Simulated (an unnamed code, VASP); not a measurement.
Ge: VASP beside the unnamed code

```
Ge
1.0
     6.00804    0.00000    0.00000
     0.00000    6.00804    0.00000
     0.00000    0.00000    7.07185
Ge
12
Direct
  0.08815 0.08815 0.00000
  0.41185 0.58815 0.75000
  0.91185 0.91185 0.50000
  0.58815 0.41185 0.25000
  0.17183 0.36993 0.25440
  0.13007 0.67183 0.00440
  0.82817 0.63007 0.75440
  0.86993 0.32817 0.50440
  0.67183 0.13007 0.99560
  0.63007 0.82817 0.24560
  0.32817 0.86993 0.49560
  0.36993 0.17183 0.74560
```

Change from the starting cell: volume scaled by 1.04, ions relaxed.

Alike in both runs: functional PBE; k mesh 8 × 8 × 7; occupations fermi-dirac, width 0.02 eV; no spin polarisation.

The unnamed code relaxed the structure, and its values are those at the end. VASP's run is a single point on that final structure, the one shown.

|  | VASP | unnamed code |
| --- | --- | --- |
| version | VASP 6.6.1 | unnamed code |
| potentials or method | VASP PAW PBE potentials, release 64 (Ge_d) | plane-wave PAW, scalar-relativistic |
| plane-wave cutoff (eV) | 500 | 420 |
| valence electrons in the cell | 168 | 168 |

The unnamed code gave:

- pressure (GPa): 0.6
- rms of the force components (eV/Å): 0.009

**Question.** Estimate VASP's values.

**Answer.** Pressure (GPa): 0.5; rms of the force components (eV/Å): 0.008.

The unnamed code's warnings: stress scf threshold loose.

Time and hardware:

|  | VASP | unnamed code |
| --- | --- | --- |
| wall time | not given | 47 s |
| run on | 4 cores (one MPI rank each) | 4 threads |
| processor | Intel Xeon Platinum 8488C (Sapphire Rapids) | Intel Xeon 6975P-C (Granite Rapids) |
| launch command | `mpirun -np 4 vasp_std > vasp.out` | `dft run input.yaml --threads 4 --pin off --max-ram 8192MiB --backend cpu --events-out ev --progress --plain --runs-dir out` |

Each run was timed once on a shared host, so it is rough. The unnamed code's time covers its whole relaxation, of 3 steps. The unnamed code was a development build.
